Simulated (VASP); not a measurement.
# SiO2 (P3_221) in VASP: single point with PBE

Aim: the single point of SiO2 with PBE.

All numbers are computed with VASP 6.6.1; they aren't measurements. Logs are shortened: lines on timing, memory, paths and dates and some standing lists are left out, and cuts for length are marked.

## Step 1: The cell of the first run

The structure is trigonal, space group P3_221 (No. 154). Conventional cell: a = 4.916 Å, b = 4.916 Å, c = 5.405 Å, α = 90.00°, β = 90.00°, γ = 120.00°. Si (site symmetry 2) has 4 O at 1.60 to 1.61 Å within 2.1 Å. Within 2.1 Å of O (site symmetry 1) lie 2 Si at 1.60 to 1.61 Å.

## Step 2: Single point, PBE

The input, INCAR:

```
PREC = Accurate
ENCUT = 600
EDIFF = 1E-6
ISMEAR = 0
SIGMA = 0.01
LREAL = False
LASPH = True
NELM = 120
ALGO = Normal
ISIF = 2
LWAVE = False
LCHARG = False
GGA = PE
NBANDS = 34
GGA_COMPAT = False
```

The input, KPOINTS:

```
regular mesh
0
Gamma
  4 4 3
```

The input, POSCAR:

```
SiO2
1.0
    4.9160000000      0.0000000000      0.0000000000
   -2.4580000000      4.2573808850      0.0000000000
    0.0000000000      0.0000000000      5.4050000000
Si O
3 6
Direct
    0.4697000000      0.0000000000      0.0000000000
    0.0000000000      0.4697000000      0.6666666667
    0.5303000000      0.5303000000      0.3333333333
    0.4135000000      0.2669000000      0.1191000000
    0.7331000000      0.1466000000      0.7857666667
    0.8534000000      0.5865000000      0.4524333333
    0.2669000000      0.4135000000      0.5475666667
    0.1466000000      0.7331000000      0.8809000000
    0.5865000000      0.8534000000      0.2142333333
```

Potentials or basis: VASP PAW PBE potentials, release 64 (Si, O).

Command:

```console
$ cat potpaw_PBE.64/Si/POTCAR potpaw_PBE.64/O/POTCAR > POTCAR
$ mpirun -np 1 vasp_std > vasp.out
```

OUTCAR:

```text
PREC = Accurate
   ENCUT = 600
   EDIFF = 1E-6
   ISMEAR = 0
   LREAL = False
   LASPH = True
   NELM = 120
   ISIF = 2
   GGA = PE

 ion  position               nearest neighbor table
   1  0.470  0.000  0.000-   4 1.60   8 1.60   5 1.61   9 1.61   3 3.06   2 3.06   3 3.06   2 3.06

   2  0.000  0.470  0.667-   5 1.60   7 1.60   8 1.61   6 1.61   1 3.06   1 3.06   3 3.06   3 3.06

   3  0.530  0.530  0.333-   9 1.60   6 1.60   4 1.61   7 1.61   1 3.06   1 3.06   2 3.06   2 3.06

   4  0.413  0.267  0.119-   1 1.60   3 1.61
   5  0.733  0.147  0.786-   2 1.60   1 1.61
   6  0.853  0.587  0.452-   3 1.60   2 1.61
   7  0.267  0.413  0.548-   2 1.60   3 1.61
   8  0.147  0.733  0.881-   1 1.60   2 1.61
   9  0.587  0.853  0.214-   3 1.60   1 1.61

  LATTYP: Found a hexagonal cell.
 ALAT       =     4.9160000000
 C/A-ratio  =     1.0994711147

  Lattice vectors:

 A1 = (   4.9160000000,   0.0000000000,   0.0000000000)
 A2 = (  -2.4580000000,   4.2573808850,   0.0000000000)
 A3 = (   0.0000000000,   0.0000000000,   5.4050000000)

Analysis of symmetry for initial positions (statically):
=====================================================================
 Subroutine PRICEL returns:
 Original cell was already a primitive cell.

 Routine SETGRP: Setting up the symmetry group for a
 hexagonal supercell.

 Subroutine GETGRP returns: Found  6 space group operations
 (whereof  2 operations were pure point group operations)
 out of a pool of 24 trial point group operations.

The static configuration has the point symmetry C_2 .
 The point group associated with its full space group is D_3 .

Analysis of symmetry for dynamics (positions and initial velocities):
=====================================================================
 Subroutine PRICEL returns:
 Original cell was already a primitive cell.

 Routine SETGRP: Setting up the symmetry group for a
 hexagonal supercell.

 Subroutine GETGRP returns: Found  6 space group operations
 (whereof  2 operations were pure point group operations)
 out of a pool of 24 trial point group operations.

The dynamic configuration has the point symmetry C_2 .
 The point group associated with its full space group is D_3 .

 Subroutine INISYM returns: Found  6 space group operations
 (whereof  2 operations are pure point group operations),
 and found     1 'primitive' translations

----------------------------------------------------------------------------------------

                                     Primitive cell

  volume of cell :     113.1228

  direct lattice vectors                    reciprocal lattice vectors
     4.916000000  0.000000000  0.000000000     0.203417413  0.117443098  0.000000000
    -2.458000000  4.257380885  0.000000000     0.000000000  0.234886196  0.000000000
     0.000000000  0.000000000  5.405000000     0.000000000  0.000000000  0.185013876

  length of vectors
     4.916000000  4.916000000  5.405000000     0.234886196  0.234886196  0.185013876

  position of ions in fractional coordinates (direct lattice)
     0.469700000  0.000000000  0.000000000
     1.000000000  0.469700000  0.666666667
     0.530300000  0.530300000  0.333333333
     0.413500000  0.266900000  0.119100000
     0.733100000  0.146600000  0.785766667
     0.853400000  0.586500000  0.452433333
     0.266900000  0.413500000  0.547566667
     0.146600000  0.733100000  0.880900000
     0.586500000  0.853400000  0.214233333

  ion indices of the primitive-cell ions
   primitive index   ion index
                 1           1
                 2           2
                 3           3
                 4           4
                 5           5
                 6           6
                 7           7
                 8           8
                 9           9

----------------------------------------------------------------------------------------

 KPOINTS: regular mesh

Automatic generation of k-mesh.
 Grid dimensions read from file:
 generate k-points for:    4    4    3

 Generating k-lattice:

  Cartesian coordinates                     Fractional coordinates (reciprocal lattice)
     0.050854353  0.029360774  0.000000000     0.250000000 -0.000000000  0.000000000
     0.000000000  0.058721549  0.000000000     0.000000000  0.250000000  0.000000000
     0.000000000  0.000000000  0.061671292     0.000000000  0.000000000  0.333333333

  Length of vectors
     0.058721549  0.058721549  0.061671292

  Shift w.r.t. Gamma in fractional coordinates (k-lattice)
     0.000000000  0.000000000  0.000000000

 Subroutine IBZKPT returns following result:
 ===========================================

 Found      9 irreducible k-points:

 Following reciprocal coordinates:
            Coordinates               Weight
  0.000000  0.000000  0.000000      1.000000
  0.250000  0.000000  0.000000      6.000000
  0.500000  0.000000  0.000000      3.000000
  0.250000  0.250000  0.000000      6.000000
  0.000000  0.000000  0.333333      2.000000
  0.250000  0.000000  0.333333      6.000000
  0.000000  0.250000  0.333333      6.000000
  0.500000  0.000000  0.333333      6.000000
  0.250000  0.250000  0.333333     12.000000
   k-points           NKPTS =      9   k-points in BZ     NKDIM =      9   number of bands    NBANDS=     34
   number of dos      NEDOS =    301   number of ions     NIONS =      9
   total plane-waves  NPLWV =  76800
   dimension x,y,z NGX =    40 NGY =   40 NGZ =   48
   dimension x,y,z NGXF=    80 NGYF=   80 NGZF=   96
   ions per type =               3   6
   NGX,Y,Z   is equivalent  to a cutoff of  13.53, 13.53, 14.76 a.u.
   NGXF,Y,Z  is equivalent  to a cutoff of  27.05, 27.05, 29.53 a.u.
 SYSTEM =  unknown system
   PREC   = accura    normal or accurate (medium, high low for compatibility)
   ISTART =      0    job   : 0-new  1-cont  2-samecut
   ICHARG =      2    charge: 1-file 2-atom 10-const
   ISPIN  =      1    spin polarized calculation?
   LNONCOLLINEAR =      F non collinear calculations
   LSORBIT =      F    spin-orbit coupling
   LASPH  =      T    aspherical Exc in radial PAW
   ENCUT  =  600.0 eV  44.10 Ry    6.64 a.u.   9.82  9.82 10.80*2*pi/ulx,y,z
   NELM   =    120;   NELMIN=  2; NELMDL= -5     # of ELM steps
   EDIFF  = 0.1E-05   stopping-criterion for ELM
   LREAL  =      F    real-space projection
   EDIFFG = 0.1E-04   stopping-criterion for IOM
   NSW    =      0    number of steps for IOM
   IBRION =     -1    ionic relax: 0-MD 1-quasi-New 2-CG
   NFREE  =      0    steps in history (QN), initial steepest desc. (CG)
   ISIF   =      2    stress and relaxation
   ISYM   =      2    0-nonsym 1-usesym 2-fastsym
   POTIM  = 0.5000    time-step for ionic-motion
   TEBEG  =    0.0;   TEEND  =   0.0 temperature during run
   PSTRESS=    0.0 pullay stress
   NELECT =      48.0000    total number of electrons
   NUPDOWN=      -1.0000    fix difference up-down
   EMIN   =  10.00;   EMAX   =-10.00  energy-range for DOS
   EFERMI =   0.00;   METHOD = LEGACY
   ISMEAR =     0;   SIGMA  =   0.01  broadening in eV -4-tet -1-fermi 0-gaus
   EFERMI_NEDOS =   21; number of points for ismear=-14 and -15
   IALGO  =     38    algorithm
   IMIX   =      4    mixing-type and parameters
     AMIX     =   0.40;   BMIX     =  1.00
     AMIX_MAG =   1.60;   BMIX_MAG =  1.00
  volume/ion in A,a.u.               =      12.57        84.82
  Fermi-wavevector in a.u.,A,eV,Ry     =   1.230189  2.324720 20.590585  1.513365
  Thomas-Fermi vector in A             =   2.365047
   LORBIT       =      0    0 simple, 1 ext, 2 COOP (PROOUT), +10 PAW based schemes
   GGA     = PE    functional components
   LHFCALC =     F    Hartree Fock is set to
   AEXX    =    0.0000 exact exchange contribution
   IVDW    =     0    specifies the selected vdW correction
   LEPSILON=     F    determine dielectric tensor
   LRPA    =     F    only Hartree local field effects (RPA)
 non-spin polarized calculation
 Gauss-broadening in eV      SIGMA  =   0.01
  energy-cutoff  :      600.00
  volume of cell :      113.12
 maximum number of plane-waves:      3787
 NGX is ok and might be reduce to    40
   NGX = 19   NGY = 19   NGZ = 21

 number of electron      48.0000007 magnetization

 Free energy of the ion-electron system (eV)
  ---------------------------------------------------
  ext. energy  EPLUGINS =         0.00000000
  ---------------------------------------------------
  free energy    TOTEN  =       -71.04920938 eV

  energy without entropy =      -71.04920938  energy(sigma->0) =      -71.04920938

 E-fermi :   1.1336     XC(G=0):  -9.2026

 val. band max:        1.0671041987   @ k =   0.2500   0.2500   0.0000
 cond. band min:       7.0954672125   @ k =   0.0000   0.0000   0.0000
 fundamental gap:      6.0283630138
 Fermi energy:         1.1335938439

 k-point     1 :       0.0000    0.0000    0.0000
  band No.  band energies     occupation
      1     -18.3578      2.00000
      2     -16.8260      2.00000
      3     -16.8260      2.00000
      4     -16.1847      2.00000
      5     -16.1507      2.00000
      6     -16.1507      2.00000
[... 26 lines left out ...]
     33      13.8046      0.00000
     34      13.8158      0.00000

 k-point     2 :       0.2500    0.0000    0.0000
  band No.  band energies     occupation
      1     -18.1799      2.00000
      2     -17.0332      2.00000
      3     -16.8029      2.00000
      4     -16.2242      2.00000
      5     -16.1812      2.00000
      6     -16.1614      2.00000
[... 26 lines left out ...]
     33      13.5699      0.00000
     34      13.6926      0.00000

 k-point     3 :       0.5000    0.0000    0.0000
  band No.  band energies     occupation
      1     -17.8678      2.00000
      2     -17.3916      2.00000
      3     -16.7777      2.00000
      4     -16.2416      2.00000
      5     -16.2045      2.00000
      6     -16.1829      2.00000
[... 26 lines left out ...]
     33      13.0613      0.00000
     34      13.7512      0.00000

 k-point     4 :       0.2500    0.2500    0.0000
  band No.  band energies     occupation
      1     -17.8770      2.00000
      2     -17.3645      2.00000
      3     -16.8054      2.00000
      4     -16.2379      2.00000
      5     -16.2031      2.00000
      6     -16.1781      2.00000
[... 26 lines left out ...]
     33      13.2400      0.00000
     34      13.5350      0.00000

 k-point     5 :       0.0000    0.0000    0.3333
  band No.  band energies     occupation
      1     -18.1435      2.00000
      2     -17.5656      2.00000
      3     -16.2711      2.00000
      4     -16.1810      2.00000
      5     -16.1702      2.00000
      6     -16.1311      2.00000
[... 26 lines left out ...]
     33      13.1300      0.00000
     34      13.8860      0.00000

 k-point     6 :       0.2500    0.0000    0.3333
  band No.  band energies     occupation
      1     -17.9983      2.00000
      2     -17.5031      2.00000
      3     -16.5072      2.00000
      4     -16.2205      2.00000
      5     -16.1939      2.00000
      6     -16.1540      2.00000
[... 26 lines left out ...]
     33      13.3161      0.00000
     34      13.4627      0.00000

 k-point     7 :       0.0000    0.2500    0.3333
  band No.  band energies     occupation
      1     -18.0013      2.00000
      2     -17.4946      2.00000
      3     -16.5286      2.00000
      4     -16.2149      2.00000
      5     -16.1761      2.00000
      6     -16.1613      2.00000
[... 26 lines left out ...]
     33      13.3161      0.00000
     34      13.4597      0.00000

 k-point     8 :       0.5000    0.0000    0.3333
  band No.  band energies     occupation
      1     -17.8180      2.00000
      2     -17.3670      2.00000
      3     -16.8732      2.00000
      4     -16.2553      2.00000
      5     -16.2010      2.00000
      6     -16.1721      2.00000
[... 26 lines left out ...]
     33      12.7751      0.00000
     34      13.2222      0.00000

 k-point     9 :       0.2500    0.2500    0.3333
  band No.  band energies     occupation
      1     -17.8147      2.00000
      2     -17.3833      2.00000
      3     -16.8491      2.00000
      4     -16.2481      2.00000
      5     -16.2151      2.00000
      6     -16.1773      2.00000
[... 26 lines left out ...]
     33      12.8310      0.00000
     34      12.9943      0.00000

------------------------ aborting loop because EDIFF is reached ----------------------------------------

  FORCE on cell =-STRESS in cart. coord.  units (eV):
  Direction    XX          YY          ZZ          XY          YZ          ZX
  --------------------------------------------------------------------------------------
  -------------------------------------------------------------------------------------
  Total        5.1452929      5.1452929      4.8955894      0.0000000      0.0000000      0.0000000
  in kB       72.8736644     72.8736644     69.3370709      0.0000000      0.0000000      0.0000000
  external PRESSURE =      71.6947999 kB  Pullay stress =       0.0000000 kB

 VOLUME and BASIS-vectors are now :
 -----------------------------------------------------------------------------
  energy-cutoff  :      600.00
  volume of cell :      113.12
      direct lattice vectors                 reciprocal lattice vectors
     4.916000000  0.000000000  0.000000000     0.203417413  0.117443098  0.000000000
    -2.458000000  4.257380885  0.000000000     0.000000000  0.234886196  0.000000000
     0.000000000  0.000000000  5.405000000     0.000000000  0.000000000  0.185013876

 POSITION                                       TOTAL-FORCE (eV/Angst)
 -----------------------------------------------------------------------------------
      2.30905      0.00000      0.00000         0.147593      0.000000      0.000000
     -1.15452      1.99969      3.60333        -0.073796      0.127819      0.000000
      1.30348      2.25769      1.80167        -0.073796     -0.127819     -0.000000
      1.37673      1.13629      0.64374        -0.370715      0.102545     -0.087510
      3.24358      0.62413      4.24707         0.096550     -0.372321     -0.087510
      2.75370      2.49695      2.44540         0.274164      0.269776     -0.087510
      0.29570      1.76043      2.95960         0.274164     -0.269776      0.087510
     -1.08127      3.12109      4.76126        -0.370715     -0.102545      0.087510
      0.78558      3.63325      1.15793         0.096550      0.372321      0.087510
 -----------------------------------------------------------------------------------
    total drift:                               -0.000001     -0.000002      0.000001

  FREE ENERGIE OF THE ION-ELECTRON SYSTEM (eV)
  ---------------------------------------------------
  free  energy   TOTEN  =       -71.0492093840 eV

  energy  without entropy=      -71.0492093840  energy(sigma->0) =      -71.04920938
```

It took 78 s on 1 thread of Intel Xeon 8481C, shared host; peak memory 0.25 GiB.

Results:

```
Free energy            : -71.0492 eV
Pressure               : 7.2 GPa
Largest force          : 0.394 eV/Å
Band gap on the k mesh : 6.03 eV (least direct gap 6.33 eV)
```

Forces on the atoms (eV/Å):
```
Si   0.148  0.000  0.000
Si  -0.074  0.128  0.000
Si  -0.074 -0.128  0.000
O   -0.371  0.103 -0.088
O    0.097 -0.372 -0.088
O    0.274  0.270 -0.088
O    0.274 -0.270  0.088
O   -0.371 -0.103  0.088
O    0.097  0.372  0.088
```

Caveat: the cell stands under pressure.
